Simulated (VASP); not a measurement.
The system is Hf2Br.

```
CELL_PARAMETERS angstrom
2.82161 1.62906 2.71434
-2.82161 1.62906 2.71434
0.00000 -3.25812 2.71434
ATOMIC_POSITIONS crystal
Hf 0.20776 0.20776 0.20776
Hf 0.79224 0.79224 0.79224
Br 0.50000 0.50000 0.50000
```

The cell was generated, and may not be a known phase.

```yaml
Program: VASP 6.6.1
Task: relaxation of cell and atoms
Functional: PBE
Potentials_or_basis: VASP PAW PBE potentials, release 64 (Hf_pv, Br)
Cutoff: 500 eV
k_mesh: 5 × 5 × 5
Occupations: gaussian, width 0.2 eV
Spin: no spin polarisation
```

At the start: pressure -0.3 GPa; volume 24.95 Å³/atom.

Task: Where does the relaxation end?

Result: Over 9 steps the energy falls by 242.6 meV/atom and the volume is 22.86 Å³/atom (-8.4 %); space group R-3m (No. 166, to 0.1 Å) before and after.

Step by step:
```tsv
step	energy change (eV)	largest force (eV/Å)	pressure (GPa)	volume (Å³)
1	0.0000	2.4916	-0.27	74.86
2	-0.4443	0.3153	-4.65	73.41
3	-0.6015	0.2499	-5.54	74.23
4	-0.6935	0.0662	2.45	66.02
5	-0.7142	0.0443	-0.32	68.29
6	-0.7246	0.1840	0.31	68.01
7	-0.7248	0.1645	0.22	68.05
8	-0.7268	0.1106	-0.02	68.28
9	-0.7277	0.0331	-0.33	68.59
```

Final structure:
```yaml
crystal:
  lattice:
    - [2.64371, 1.52635, 2.83300]
    - [-2.64371, 1.52635, 2.83300]
    - [0.00000, -3.05269, 2.83300]
  atoms:
    - { symbol: Hf, position: [0.19386, 0.19386, 0.19386] }
    - { symbol: Hf, position: [0.80614, 0.80614, 0.80614] }
    - { symbol: Br, position: [0.50000, 0.50000, 0.50000] }
```

Caveat: the relaxation stopped at a loose force limit of 0.08 eV/Å, so its end isn't a converged minimum.

Timing: the PBE cell relaxation behind this (3 atoms in its input) took 95 s of wall time on one MPI rank of Intel Xeon (Emerald Rapids). Command: `mpirun -np 1 vasp_std > vasp.out`. The host was shared with other jobs.
